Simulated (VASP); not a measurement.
# CdS (P6_3mc) in VASP: single point with PBEsol

Aim: the single point of CdS with PBEsol.

Program: VASP 6.6.1. These are calculated values, not measurements. Logs are shortened: lines on timing, memory, paths and dates and some standing lists are left out, and cuts for length are marked.

## 1. The cell of the first run

Symmetry: P6_3mc, No. 186, hexagonal system. Conventional cell: a = 4.124 Å, b = 4.124 Å, c = 6.711 Å, α = 90.00°, β = 90.00°, γ = 120.00°. Within 3.3 Å of Cd (site symmetry 3m) lie 4 S at 2.52 to 2.53 Å. S (site symmetry 3m) has 4 Cd at 2.52 to 2.53 Å within 3.3 Å.

## 2. Single point, PBEsol

INCAR

```
PREC     = Accurate       # precision mode
ENCUT    = 400            # plane-wave cutoff, eV
EDIFF    = 1E-6           # SCF threshold, eV
ISMEAR   = -1             # smearing method
SIGMA    = 0.05           # smearing width, eV
LREAL    = False          # projectors in reciprocal space
LASPH    = True           # aspherical terms in the spheres
NELM     = 120            # most SCF steps
ALGO     = Normal         # electronic algorithm
ISIF     = 2              # what is computed and relaxed
LWAVE    = False          # write WAVECAR
LCHARG   = False          # write CHGCAR
GGA      = PS             # functional
NBANDS   = 26             # bands
GGA_COMPAT= False
```

KPOINTS

```
regular mesh
0
Gamma
  6 6 4
```

POSCAR

```
CdS
1.0
    4.1235010000      0.0000000000      0.0000000000
   -2.0617510000      3.5710570000      0.0000000000
    0.0000000000      0.0000000000      6.7106280000
Cd S
2 2
Direct
    0.6666670000      0.3333330000      0.4997950000
    0.3333330000      0.6666670000      0.9997950000
    0.3333330000      0.6666670000      0.3762050000
    0.6666670000      0.3333330000      0.8762050000
```

Potentials or basis: VASP PAW PBE potentials, release 64 (Cd, S).

Launch:

```bash
cat potpaw_PBE.64/Cd/POTCAR potpaw_PBE.64/S/POTCAR > POTCAR
mpirun -np 1 vasp_std > vasp.out
```

OUTCAR:

```text
PREC = Accurate
   ENCUT = 400
   EDIFF = 1E-6
   ISMEAR = -1
   LREAL = False
   LASPH = True
   NELM = 120
   ISIF = 2
   GGA = PS

 ion  position               nearest neighbor table
   1  0.667  0.333  0.500-   3 2.52   3 2.52   3 2.52   4 2.53
   2  0.333  0.667  1.000-   4 2.52   4 2.52   4 2.52   3 2.53
   3  0.333  0.667  0.376-   1 2.52   1 2.52   1 2.52   2 2.53
   4  0.667  0.333  0.876-   2 2.52   2 2.52   2 2.52   1 2.53

  LATTYP: Found a hexagonal cell.
 ALAT       =     4.1235010000
 C/A-ratio  =     1.6274103001

  Lattice vectors:

 A1 = (   4.1235010000,   0.0000000000,   0.0000000000)
 A2 = (  -2.0617510000,   3.5710570000,   0.0000000000)
 A3 = (   0.0000000000,   0.0000000000,   6.7106280000)

Analysis of symmetry for initial positions (statically):
=====================================================================
 Subroutine PRICEL returns:
 Original cell was already a primitive cell.

 Routine SETGRP: Setting up the symmetry group for a
 hexagonal supercell.

 Subroutine GETGRP returns: Found 12 space group operations
 (whereof  6 operations were pure point group operations)
 out of a pool of 24 trial point group operations.

The static configuration has the point symmetry C_3v.
 The point group associated with its full space group is C_6v.

Analysis of symmetry for dynamics (positions and initial velocities):
=====================================================================
 Subroutine PRICEL returns:
 Original cell was already a primitive cell.

 Routine SETGRP: Setting up the symmetry group for a
 hexagonal supercell.

 Subroutine GETGRP returns: Found 12 space group operations
 (whereof  6 operations were pure point group operations)
 out of a pool of 24 trial point group operations.

The dynamic configuration has the point symmetry C_3v.
 The point group associated with its full space group is C_6v.

 Subroutine INISYM returns: Found 12 space group operations
 (whereof  6 operations are pure point group operations),
 and found     1 'primitive' translations

----------------------------------------------------------------------------------------

                                     Primitive cell

  volume of cell :      98.8157

  direct lattice vectors                    reciprocal lattice vectors
     4.123501000  0.000000000  0.000000000     0.242512370  0.140014601  0.000000000
    -2.061751000  3.571057000  0.000000000     0.000000000  0.280029134  0.000000000
     0.000000000  0.000000000  6.710628000     0.000000000  0.000000000  0.149017350

  length of vectors
     4.123501000  4.123501580  6.710628000     0.280029174  0.280029134  0.149017350

  position of ions in fractional coordinates (direct lattice)
     0.666667000  0.333333000  0.499795000
     0.333333000  0.666667000  0.999795000
     0.333333000  0.666667000  0.376205000
     0.666667000  0.333333000  0.876205000

  ion indices of the primitive-cell ions
   primitive index   ion index
                 1           1
                 2           2
                 3           3
                 4           4

----------------------------------------------------------------------------------------

 KPOINTS: regular mesh

Automatic generation of k-mesh.
 Grid dimensions read from file:
 generate k-points for:    6    6    4

 Generating k-lattice:

  Cartesian coordinates                     Fractional coordinates (reciprocal lattice)
     0.040418728  0.023335767  0.000000000     0.166666667  0.000000000  0.000000000
     0.000000000  0.046671522  0.000000000     0.000000000  0.166666667  0.000000000
     0.000000000  0.000000000  0.037254337     0.000000000  0.000000000  0.250000000

  Length of vectors
     0.046671529  0.046671522  0.037254337

  Shift w.r.t. Gamma in fractional coordinates (k-lattice)
     0.000000000  0.000000000  0.000000000

 Subroutine IBZKPT returns following result:
 ===========================================

 Found     21 irreducible k-points:

 Following reciprocal coordinates:
            Coordinates               Weight
  0.000000  0.000000  0.000000      1.000000
  0.166667 -0.000000  0.000000      6.000000
  0.333333 -0.000000  0.000000      6.000000
  0.500000 -0.000000  0.000000      3.000000
  0.166667  0.166667  0.000000      6.000000
  0.333333  0.166667  0.000000     12.000000
[... 13 lines left out ...]
  0.333333  0.166667  0.500000     12.000000
  0.333333  0.333333  0.500000      2.000000
   k-points           NKPTS =     21   k-points in BZ     NKDIM =     21   number of bands    NBANDS=     26
   number of dos      NEDOS =    301   number of ions     NIONS =      4
   total plane-waves  NPLWV =  37632
   dimension x,y,z NGX =    28 NGY =   28 NGZ =   48
   dimension x,y,z NGXF=    56 NGYF=   56 NGZF=   96
   ions per type =               2   2
   NGX,Y,Z   is equivalent  to a cutoff of  11.29, 11.29, 11.89 a.u.
   NGXF,Y,Z  is equivalent  to a cutoff of  22.58, 22.58, 23.78 a.u.
 SYSTEM =  unknown system
   PREC   = accura    normal or accurate (medium, high low for compatibility)
   ISTART =      0    job   : 0-new  1-cont  2-samecut
   ICHARG =      2    charge: 1-file 2-atom 10-const
   ISPIN  =      1    spin polarized calculation?
   LNONCOLLINEAR =      F non collinear calculations
   LSORBIT =      F    spin-orbit coupling
   LASPH  =      T    aspherical Exc in radial PAW
   ENCUT  =  400.0 eV  29.40 Ry    5.42 a.u.   6.72  6.72 10.94*2*pi/ulx,y,z
   NELM   =    120;   NELMIN=  2; NELMDL= -5     # of ELM steps
   EDIFF  = 0.1E-05   stopping-criterion for ELM
   LREAL  =      F    real-space projection
   EDIFFG = 0.1E-04   stopping-criterion for IOM
   NSW    =      0    number of steps for IOM
   IBRION =     -1    ionic relax: 0-MD 1-quasi-New 2-CG
   NFREE  =      0    steps in history (QN), initial steepest desc. (CG)
   ISIF   =      2    stress and relaxation
   ISYM   =      2    0-nonsym 1-usesym 2-fastsym
   POTIM  = 0.5000    time-step for ionic-motion
   TEBEG  =    0.0;   TEEND  =   0.0 temperature during run
   PSTRESS=    0.0 pullay stress
   NELECT =      36.0000    total number of electrons
   NUPDOWN=      -1.0000    fix difference up-down
   EMIN   =  10.00;   EMAX   =-10.00  energy-range for DOS
   EFERMI =   0.00;   METHOD = LEGACY
   ISMEAR =    -1;   SIGMA  =   0.05  broadening in eV -4-tet -1-fermi 0-gaus
   EFERMI_NEDOS =   21; number of points for ismear=-14 and -15
   IALGO  =     38    algorithm
   IMIX   =      4    mixing-type and parameters
     AMIX     =   0.40;   BMIX     =  1.00
     AMIX_MAG =   1.60;   BMIX_MAG =  1.00
  volume/ion in A,a.u.               =      24.70       166.71
  Fermi-wavevector in a.u.,A,eV,Ry     =   1.169231  2.209526 18.600539  1.367101
  Thomas-Fermi vector in A             =   2.305707
   LORBIT       =      0    0 simple, 1 ext, 2 COOP (PROOUT), +10 PAW based schemes
   GGA     = PS    functional components
   LHFCALC =     F    Hartree Fock is set to
   AEXX    =    0.0000 exact exchange contribution
   IVDW    =     0    specifies the selected vdW correction
   LEPSILON=     F    determine dielectric tensor
   LRPA    =     F    only Hartree local field effects (RPA)
 non-spin polarized calculation
  energy-cutoff  :      400.00
  volume of cell :       98.82
 maximum number of plane-waves:      1822
 NGX is ok and might be reduce to    28

 number of electron      36.0000029 magnetization

 Free energy of the ion-electron system (eV)
  ---------------------------------------------------
  ext. energy  EPLUGINS =         0.00000000
  ---------------------------------------------------
  free energy    TOTEN  =       -13.62745756 eV

  energy without entropy =      -13.62745704  energy(sigma->0) =      -13.62745730

 E-fermi :   1.8226     XC(G=0):  -9.3900

 val. band max:        1.2490649776   @ k =   0.0000   0.0000   0.0000
 cond. band min:       2.3430452746   @ k =   0.0000   0.0000   0.0000
 fundamental gap:      1.0939802970
 Fermi energy:         1.8226243626

 k-point     1 :       0.0000    0.0000    0.0000
  band No.  band energies     occupation
      1     -11.1669      2.00000
      2     -10.7169      2.00000
      3      -6.4761      2.00000
      4      -6.4679      2.00000
      5      -6.4678      2.00000
      6      -6.3816      2.00000
[... 18 lines left out ...]
     25       8.7521      0.00000
     26       8.8428      0.00000

 k-point     2 :       0.1667   -0.0000    0.0000
  band No.  band energies     occupation
      1     -11.0681      2.00000
      2     -10.6744      2.00000
      3      -6.4438      2.00000
      4      -6.4291      2.00000
      5      -6.3969      2.00000
      6      -6.3326      2.00000
[... 18 lines left out ...]
     25       8.6843      0.00000
     26       9.3382      0.00000

 k-point     3 :       0.3333   -0.0000    0.0000
  band No.  band energies     occupation
      1     -10.8543      2.00000
      2     -10.6034      2.00000
      3      -6.3885      2.00000
      4      -6.3700      2.00000
      5      -6.2465      2.00000
      6      -6.2121      2.00000
[... 18 lines left out ...]
     25       9.4525      0.00000
     26      10.0236      0.00000

 k-point     4 :       0.5000   -0.0000    0.0000
  band No.  band energies     occupation
      1     -10.7278      2.00000
      2     -10.5870      2.00000
      3      -6.3732      2.00000
      4      -6.3522      2.00000
      5      -6.1624      2.00000
      6      -6.1585      2.00000
[... 18 lines left out ...]
     25       9.5191      0.00000
     26      11.3192      0.00000

 k-point     5 :       0.1667    0.1667    0.0000
  band No.  band energies     occupation
      1     -10.9110      2.00000
      2     -10.6187      2.00000
      3      -6.3949      2.00000
      4      -6.3831      2.00000
      5      -6.2704      2.00000
      6      -6.2683      2.00000
[... 18 lines left out ...]
     25       9.2943      0.00000
     26       9.7816      0.00000

 k-point     6 :       0.3333    0.1667    0.0000
  band No.  band energies     occupation
      1     -10.7294      2.00000
      2     -10.5875      2.00000
      3      -6.3867      2.00000
      4      -6.3225      2.00000
      5      -6.1835      2.00000
      6      -6.1697      2.00000
[... 340 lines left out ...]
 k-point    18 :       0.5000   -0.0000    0.5000
  band No.  band energies     occupation
      1     -10.6462      2.00000
      2     -10.6462      2.00000
      3      -6.3424      2.00000
      4      -6.3424      2.00000
      5      -6.2511      2.00000
      6      -6.2510      2.00000
[... 18 lines left out ...]
     25       9.5935      0.00000
     26       9.5935      0.00000

 k-point    19 :       0.1667    0.1667    0.5000
  band No.  band energies     occupation
      1     -10.7558      2.00000
      2     -10.7558      2.00000
      3      -6.3408      2.00000
      4      -6.3408      2.00000
      5      -6.3129      2.00000
      6      -6.3129      2.00000
[... 18 lines left out ...]
     25       9.1596      0.00000
     26       9.1596      0.00000

 k-point    20 :       0.3333    0.1667    0.5000
  band No.  band energies     occupation
      1     -10.6473      2.00000
      2     -10.6473      2.00000
      3      -6.3142      2.00000
      4      -6.3142      2.00000
      5      -6.2613      2.00000
      6      -6.2612      2.00000
[... 18 lines left out ...]
     25       9.6330      0.00000
     26       9.6330      0.00000

 k-point    21 :       0.3333    0.3333    0.5000
  band No.  band energies     occupation
      1     -10.6124      2.00000
      2     -10.6124      2.00000
      3      -6.2805      2.00000
      4      -6.2805      2.00000
      5      -6.2625      2.00000
      6      -6.2625      2.00000
[... 18 lines left out ...]
     25      10.4665      0.00000
     26      10.4665      0.00000

------------------------ aborting loop because EDIFF is reached ----------------------------------------

  FORCE on cell =-STRESS in cart. coord.  units (eV):
  Direction    XX          YY          ZZ          XY          YZ          ZX
  --------------------------------------------------------------------------------------
  -------------------------------------------------------------------------------------
  Total        0.0077707      0.0077707      0.0036823     -0.0000000      0.0000000      0.0000000
  in kB        0.1259929      0.1259930      0.0597048     -0.0000000      0.0000000      0.0000000
  external PRESSURE =       0.1038969 kB  Pullay stress =       0.0000000 kB

 VOLUME and BASIS-vectors are now :
 -----------------------------------------------------------------------------
  energy-cutoff  :      400.00
  volume of cell :       98.82
      direct lattice vectors                 reciprocal lattice vectors
     4.123501000  0.000000000  0.000000000     0.242512370  0.140014601  0.000000000
    -2.061751000  3.571057000  0.000000000     0.000000000  0.280029134  0.000000000
     0.000000000  0.000000000  6.710628000     0.000000000  0.000000000  0.149017350

 POSITION                                       TOTAL-FORCE (eV/Angst)
 -----------------------------------------------------------------------------------
      2.06175      1.19035      3.35394         0.000000      0.000000     -0.000590
     -0.00000      2.38071      6.70925         0.000000     -0.000000     -0.000590
     -0.00000      2.38071      2.52457        -0.000000      0.000000      0.000590
      2.06175      1.19035      5.87989        -0.000000     -0.000000      0.000590
 -----------------------------------------------------------------------------------
    total drift:                               -0.001464      0.000846      0.000201

  FREE ENERGIE OF THE ION-ELECTRON SYSTEM (eV)
  ---------------------------------------------------
  free  energy   TOTEN  =       -13.6274575554 eV

  energy  without entropy=      -13.6274570407  energy(sigma->0) =      -13.62745730
```

Wall time 38 s (1 thread of Intel Xeon 8481C, shared host); peak memory 0.19 GiB.

Results:

* Free energy: -13.6275 eV
* Pressure: 0.0 GPa
* Band gap on the k mesh: 1.09 eV

Caveat: the PAW data sets were made with another functional, which shifts forces and pressure a little.
